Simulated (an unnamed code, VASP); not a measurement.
**Two plane-wave programs on Si2Mo**

File INCAR:

```
PREC = Accurate ; ENCUT = 600
EDIFF = 1E-6 ; ISMEAR = -1
SIGMA = 0.05 ; LREAL = F
LASPH = T ; NELM = 80
ALGO = Normal ; ISIF = 3
LWAVE = F ; LCHARG = F
GGA = B5 ; ALDAX = 1.0
AGGAX = 1.0 ; AGGAC = 1.0
ALDAC = 0.0 ; IVDW = 13
VDW_S6 = 1.0 ; VDW_S8 = 2.34076671
VDW_A1 = 0.44488865 ; VDW_A2 = 4.0933009
IBRION = 2 ; NSW = 60
EDIFFG = -0.01
```

The input KPOINTS:

```
regular mesh
0
Gamma
  7 7 4
```

POSCAR

```
Si2Mo
1.0
    4.5854715599      0.0000000000      0.0000000000
   -2.2927357800      3.9711348592      0.0000000000
    0.0000000000      0.0000000000      6.5797601000
Mo Si
3 6
Direct
    0.5000000000      0.5000000000      0.8333333333
    0.0000000000      0.5000000000      0.1666666667
    0.5000000000      0.0000000000      0.5000000000
    0.1638729800      0.3277459600      0.5000000000
    0.6722540400      0.8361270200      0.1666666667
    0.8361270200      0.1638729800      0.8333333333
    0.8361270200      0.6722540400      0.5000000000
    0.3277459600      0.1638729800      0.1666666667
    0.1638729800      0.8361270200      0.8333333333
```

The input input.yaml:

```yaml
crystal:
  lattice:
    - [4.5854715599, 0.0, 0.0]
    - [-2.29273578, 3.9711348592, 0.0]
    - [0.0, 0.0, 6.5797601]
  atoms:
    - { symbol: Mo, position: [0.5, 0.5, 0.8333333333] }
    - { symbol: Mo, position: [0.0, 0.5, 0.1666666667] }
    - { symbol: Mo, position: [0.5, 0.0, 0.5] }
    - { symbol: Si, position: [0.16387298, 0.32774596, 0.5] }
    - { symbol: Si, position: [0.67225404, 0.83612702, 0.1666666667] }
    - { symbol: Si, position: [0.83612702, 0.16387298, 0.8333333333] }
    - { symbol: Si, position: [0.83612702, 0.67225404, 0.5] }
    - { symbol: Si, position: [0.32774596, 0.16387298, 0.1666666667] }
    - { symbol: Si, position: [0.16387298, 0.83612702, 0.8333333333] }
hamiltonian:
  xc: blyp
  pseudopotentials: { kind: paw }
  dispersion: d4
kpoints:
  mp_grid: { grid: [7, 7, 4] }
scf:
  occupations: { method: fermi_dirac, width: 0.05 }
output:
  forces: true
  stress: true
  eigenvalues: true
  write_density: true
  write_potential: true
  elf: true
  volumetric_format: npy
relax:
  f_tol: 0.01
  max_steps: 40
  cell: { stress_tol: 0.05 }
```

Alike in both runs: task relaxation of cell and atoms; functional BLYP; dispersion D4; k mesh 7 × 7 × 4; occupations fermi-dirac, width 0.05 eV; no spin polarisation.

|  | VASP | unnamed code |
| --- | --- | --- |
| version | VASP 6.6.1 | unnamed code |
| potentials or method | VASP PAW PBE potentials, release 64 (Mo_sv, Si) | unnamed-code PAW |
| plane-wave cutoff (eV) | 600 | 420 |
| valence electrons in the cell | 66 | 66 |

```csv
,VASP,unnamed code,unnamed code less VASP
"gap on the k mesh at the Fermi level, each at its own relaxed structure (eV)",0.26,0.27,+0.007
relaxed volume (Å³/atom),13.36,13.31,-0.057
relaxed length of the cell vector where the two differ most in proportion (Å),4.598,4.591,-0.0071
```

VASP's potentials were made for PBE, not for BLYP.

Noted on the unnamed code's run: odd divisions of the mesh miss points on the zone boundary, where band edges often lie, so the gap on the mesh can be too wide; the plane-wave basis is chosen anew once the cell has moved, so the energies of steps on either side of that aren't comparable.

Run times:

- unnamed code: 8.8 s of wall time on 4 threads of an Intel Xeon 6975P-C (Granite Rapids), started by `dft run input.yaml --threads 4 --pin off --max-ram 11264MiB --backend cpu --events-out ev --progress --plain --runs-dir out`.

Each run was timed once on a host shared with other jobs, which can slow it. The unnamed code's time covers its whole relaxation, of 4 steps. The unnamed code was a development build.
